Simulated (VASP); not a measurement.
# CoPdO2 in VASP: single point with PBEsol

Aim: the single point of CoPdO2 with PBEsol.

Program: VASP 6.6.1. These are calculated values, not measurements. Logs are shortened: lines on timing, memory, paths and dates and some standing lists are left out, and cuts for length are marked.

**1. The cell of the first run**

The cell holds a slab with vacuum, 8 atoms: a = 2.815 Å, b = 2.815 Å, c = 24.764 Å, α = 90.00°, β = 90.00°, γ = 120.00°.

**2. Single point, PBEsol**

The input, INCAR:

```
ALGO = Normal
AMIX = 0.1
AMIX_MAG = 0.4
BMIX = 1E-4
BMIX_MAG = 1E-4
DIPOL = 0.5 0.5 0.490
EDIFF = 1E-6
ENCUT = 640
GGA = PS
GGA_COMPAT = False
IDIPOL = 3
ISIF = 2
ISMEAR = 0
KPAR = 4
LASPH = True
LCHARG = False
LDIPOL = True
LREAL = False
LWAVE = False
NBANDS = 41
NELM = 300
NELMDL = -8
PREC = Accurate
SIGMA = 0.1
```

The input, KPOINTS:

```
k-points
0
Gamma
  12 12 1
```

The input, POSCAR:

```
CoPdO2
1.0
    2.8149341058      0.0000000000      0.0000000000
   -1.4074670529      2.4378044456      0.0000000000
    0.0000000000      0.0000000000     24.7644771190
O Co Pd
4 2 2
Direct
    0.0000000000      0.0000000000      0.3028531539
    0.6666666667      0.3333333333      0.3798371377
    0.6666666667      0.3333333333      0.5400542874
    0.3333333333      0.6666666667      0.6170382713
    0.3333333333      0.6666666667      0.3413451458
    0.0000000000      0.0000000000      0.5785462793
    0.6666666667      0.3333333333      0.4599457126
    0.3333333333      0.6666666667      0.6971468461
```

Potentials or basis: VASP PAW PBE potentials, release 64 (O, Co, Pd).

Launch:

```console
$ cat potpaw_PBE.64/O/POTCAR potpaw_PBE.64/Co/POTCAR potpaw_PBE.64/Pd/POTCAR > POTCAR
$ mpirun -np 4 vasp_std > vasp.out
```

OUTCAR:

```text
AMIX = 0.1
   AMIX_MAG = 0.4
   EDIFF = 1E-6
   ENCUT = 640
   GGA = PS
   ISIF = 2
   ISMEAR = 0
   LASPH = True
   LREAL = False
   NELM = 300
   NELMDL = -8
   PREC = Accurate

 ion  position               nearest neighbor table
   1  0.000  0.000  0.303-   5 1.88   5 1.88   5 1.88
   2  0.667  0.333  0.380-   5 1.88   5 1.88   5 1.88   7 1.98
   3  0.667  0.333  0.540-   6 1.88   6 1.88   6 1.88   7 1.98
   4  0.333  0.667  0.617-   6 1.88   6 1.88   6 1.88   8 1.98
   5  0.333  0.667  0.341-   2 1.88   1 1.88   2 1.88   1 1.88   1 1.88   2 1.88
   6  0.000  0.000  0.579-   3 1.88   3 1.88   3 1.88   4 1.88   4 1.88   4 1.88
   7  0.667  0.333  0.460-   3 1.98   2 1.98
   8  0.333  0.667  0.697-   4 1.98

  LATTYP: Found a hexagonal cell.
 ALAT       =     2.8149341058
 C/A-ratio  =     8.7975335081

  Lattice vectors:

 A1 = (   2.8149341058,   0.0000000000,   0.0000000000)
 A2 = (  -1.4074670529,   2.4378044456,   0.0000000000)
 A3 = (   0.0000000000,   0.0000000000,  24.7644771190)

Analysis of symmetry for initial positions (statically):
=====================================================================
 Subroutine PRICEL returns:
 Original cell was already a primitive cell.

 Routine SETGRP: Setting up the symmetry group for a
 hexagonal supercell.

 Subroutine GETGRP returns: Found  6 space group operations
 (whereof  6 operations were pure point group operations)
 out of a pool of 24 trial point group operations.

The static configuration has the point symmetry C_3v.

Analysis of symmetry for dynamics (positions and initial velocities):
=====================================================================
 Subroutine PRICEL returns:
 Original cell was already a primitive cell.

 Routine SETGRP: Setting up the symmetry group for a
 hexagonal supercell.

 Subroutine GETGRP returns: Found  6 space group operations
 (whereof  6 operations were pure point group operations)
 out of a pool of 24 trial point group operations.

The dynamic configuration has the point symmetry C_3v.

 Subroutine INISYM returns: Found  6 space group operations
 (whereof  6 operations are pure point group operations),
 and found     1 'primitive' translations

----------------------------------------------------------------------------------------

                                     Primitive cell

[... 106 lines left out ...]
   PSTRESS=    0.0 pullay stress
   NELECT =      62.0000    total number of electrons
   NUPDOWN=      -1.0000    fix difference up-down
   EMIN   =  10.00;   EMAX   =-10.00  energy-range for DOS
   EFERMI =   0.00;   METHOD = LEGACY
   ISMEAR =     0;   SIGMA  =   0.10  broadening in eV -4-tet -1-fermi 0-gaus
   EFERMI_NEDOS =   21; number of points for ismear=-14 and -15
   IALGO  =     38    algorithm
   IMIX   =      4    mixing-type and parameters
     AMIX     =   0.10;   BMIX     =  0.00
     AMIX_MAG =   0.40;   BMIX_MAG =  0.00
  volume/ion in A,a.u.               =      21.24       143.35
  Fermi-wavevector in a.u.,A,eV,Ry     =   1.169787  2.210576 18.618222  1.368401
  Thomas-Fermi vector in A             =   2.306254
   LORBIT       =      0    0 simple, 1 ext, 2 COOP (PROOUT), +10 PAW based schemes
   GGA     = PS    functional components
   LHFCALC =     F    Hartree Fock is set to
   AEXX    =    0.0000 exact exchange contribution
   IVDW    =     0    specifies the selected vdW correction
   LEPSILON=     F    determine dielectric tensor
   LRPA    =     F    only Hartree local field effects (RPA)
 non-spin polarized calculation
 Gauss-broadening in eV      SIGMA  =   0.10
  energy-cutoff  :      640.00
  volume of cell :      169.94
 maximum number of plane-waves:      6292
 NGX is ok and might be reduce to    24

 dipolmoment           0.000000      0.000000      0.002854 electrons x Angstroem

 number of electron      62.0000008 magnetization

 dipolmoment           0.000000      0.000000     -0.115501 electrons x Angstroem

 Free energy of the ion-electron system (eV)
  ---------------------------------------------------
  ext. energy  EPLUGINS =         0.00000000
  ---------------------------------------------------
  free energy    TOTEN  =       -53.87706167 eV

  energy without entropy =      -53.83216768  energy(sigma->0) =      -53.85461467

 E-fermi :   0.4218     XC(G=0):  -6.7065

 val. band max:        0.4212993007   @ k =   0.0833   0.0000   0.0000
 cond. band min:       0.4289620693   @ k =   0.2500   0.1667   0.0000
 fundamental gap:      0.0076627686
 Fermi energy:         0.4218228699

 k-point     1 :       0.0000    0.0000    0.0000
  band No.  band energies     occupation
      1     -20.8121      2.00000
      2     -19.9565      2.00000
      3     -18.9877      2.00000
      4     -17.5398      2.00000
      5      -8.0877      2.00000
      6      -6.6975      2.00000
[... 825 lines left out ...]
     40       8.0312      0.00000
     41       8.1639      0.00000

------------------------ aborting loop because EDIFF is reached ----------------------------------------

 vacuum level on the upper side and lower side of the slab       (xc-potential included)        -1.645         1.317

  FORCE on cell =-STRESS in cart. coord.  units (eV):
  Direction    XX          YY          ZZ          XY          YZ          ZX
  --------------------------------------------------------------------------------------
  -------------------------------------------------------------------------------------
  Total       -2.0033885     -2.0033885      0.1486331      0.0000000     -0.0000000      0.0000000
  in kB      -18.8877186    -18.8877186      1.4012963      0.0000000     -0.0000000      0.0000000
  external PRESSURE =     -12.1247136 kB  Pullay stress =       0.0000000 kB

 VOLUME and BASIS-vectors are now :
 -----------------------------------------------------------------------------
  energy-cutoff  :      640.00
  volume of cell :      169.94
      direct lattice vectors                 reciprocal lattice vectors
     2.814934106  0.000000000  0.000000000     0.355248103  0.205102588  0.000000000
    -1.407467053  2.437804446  0.000000000     0.000000000  0.410205175  0.000000000
     0.000000000  0.000000000 24.764477119     0.000000000  0.000000000  0.040380421

 POSITION                                       TOTAL-FORCE (eV/Angst)
 -----------------------------------------------------------------------------------
      0.00000      0.00000      7.50000        -0.000000      0.000000      1.104640
      1.40747      0.81260      9.40647         0.000000     -0.000000      0.203064
      1.40747      0.81260     13.37416        -0.000000      0.000000     -0.070055
     -0.00000      1.62520     15.28063         0.000000      0.000000     -0.335543
     -0.00000      1.62520      8.45323         0.000000     -0.000000     -1.222911
      0.00000      0.00000     14.32740         0.000000     -0.000000      0.005587
      1.40747      0.81260     11.39032         0.000000      0.000000     -0.174298
     -0.00000      1.62520     17.26448         0.000000     -0.000000      0.489518
 -----------------------------------------------------------------------------------
    total drift:                               -0.000000      0.000000     -0.000217

  FREE ENERGIE OF THE ION-ELECTRON SYSTEM (eV)
  ---------------------------------------------------
  free  energy   TOTEN  =       -53.8770616684 eV

  energy  without entropy=      -53.8321676778  energy(sigma->0) =      -53.85461467

 vacuum level on the upper side and lower side of the slab         4.934         7.917
```

OSZICAR:

```text
N       E                     dE             d eps       ncg     rms          rms(c)
DAV:   1     0.691554458360E+03    0.69155E+03   -0.32415E+04  1558   0.173E+03
DAV:   2     0.378704068951E+02   -0.65368E+03   -0.58523E+03  1762   0.405E+02
DAV:   3    -0.608044593816E+02   -0.98675E+02   -0.94313E+02  1872   0.176E+02
DAV:   4    -0.657142006749E+02   -0.49097E+01   -0.46846E+01  1817   0.400E+01
[... 12 lines left out ...]
DAV: 190    -0.538770798586E+02    0.11008E-04   -0.78802E-06  2082   0.239E-02    0.503E-02
DAV: 191    -0.538770761794E+02    0.36792E-05   -0.26652E-05  1866   0.437E-02    0.443E-02
DAV: 192    -0.538770633459E+02    0.12834E-04   -0.31038E-05  1999   0.445E-02    0.135E-02
DAV: 193    -0.538770621883E+02    0.11576E-05   -0.28766E-06  1472   0.118E-02    0.114E-02
DAV: 194    -0.538770616684E+02    0.51984E-06   -0.30521E-06  1399   0.145E-02
   1 F= -.53877062E+02 E0= -.53854615E+02  d E =-.448940E-01
```

Wall time 20 min (4 MPI ranks of Intel Xeon Platinum 8259CL at 2.50GHz (Skylake/Cascade Lake), shared host); peak memory 0.46 GiB.

What came out:

```yaml
Free_energy: -53.8771 eV
Largest_force: 1.223 eV/Å
Band_gap_on_the_k_mesh: zero (bands 31 and 32 overlap by 0.33 eV)
```

Forces on the atoms (eV/Å):
```
O    0.000  0.000  1.105
O    0.000  0.000  0.203
O    0.000  0.000 -0.070
O    0.000  0.000 -0.336
Co   0.000  0.000 -1.223
Co   0.000  0.000  0.006
Pd   0.000  0.000 -0.174
Pd   0.000  0.000  0.490
```

Levels at points of the mesh, in eV from the Fermi level:
| k point | band 29 | band 30 | band 31 | band 32 | band 33 | band 34 |
| --- | --- | --- | --- | --- | --- | --- |
| (0.00, 0.00, 0.00) | -1.13 | -0.74 | -0.74 | -0.17 | 0.01 | 1.90 |
| (0.50, 0.00, 0.00) | -0.40 | -0.13 | 0.09 | 0.48 | 1.60 | 1.76 |

Caveat: the PAW data sets were made with another functional, which shifts forces and pressure a little; the run has no spin polarisation; semilocal functionals often make such compounds metallic where correlation or magnetic order opens a gap, which also shifts bond lengths.
